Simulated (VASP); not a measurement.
ZrS2: single point with PBE

The system is ZrS2.

```
Zr S
1.0
     3.68598    0.00000    0.00000
    -1.84299    3.19215    0.00000
     0.00000    0.00000    6.75667
Zr S
1 2
Direct
  0.00000 0.00000 0.00000
  0.33333 0.66667 0.21427
  0.66667 0.33333 0.78573
```

| Property | Result |
| --- | --- |
| Program | VASP 6.6.1 |
| Task | single point |
| Functional | PBE |
| Potentials or basis | VASP PAW PBE potentials, release 64 (Zr_sv, S) |
| Cutoff | 500 eV |
| k mesh | 8 × 8 × 5 |
| Occupations | fermi-dirac, width 0.05 eV |
| Spin | no spin polarisation |
| Dipole correction | no |
| Further INCAR settings | ALGO = Normal; EDIFF = 1e-06; NBANDS = 19 |

| Property | Result |
| --- | --- |
| Pressure | 0.0 GPa |
| Largest force | 0.008 eV/Å |
| Band gap on the k mesh | 1.15 eV, indirect (least direct gap 1.69 eV) |

Forces in eV/Å, atoms in the order of the input:
```
Zr   0.000  0.000  0.000
S    0.000  0.000  0.008
S    0.000  0.000 -0.008
```

Levels at points of the mesh, in eV from the valence-band top:
| k point | band 9 | band 10 | band 11 | band 12 | band 13 | band 14 | band 15 | band 16 |
| --- | --- | --- | --- | --- | --- | --- | --- | --- |
| (0.00, 0.00, 0.00) | -2.61 | -0.40 | 0.00 | 0.00 | 1.69 | 1.69 | 2.50 | 5.19 |
| (0.50, 0.00, 0.00) | -2.36 | -2.20 | -1.29 | -0.96 | 1.24 | 3.36 | 3.64 | 5.64 |

Wall time 45 s on 1 thread of Intel Xeon 6975P-C, with other jobs on the host, peak memory 0.21 GiB.

Caveat: this functional lacks dispersion, which binds the layers, so the pressure and a relaxed spacing across them are unreliable. A k mesh can miss the band edges.
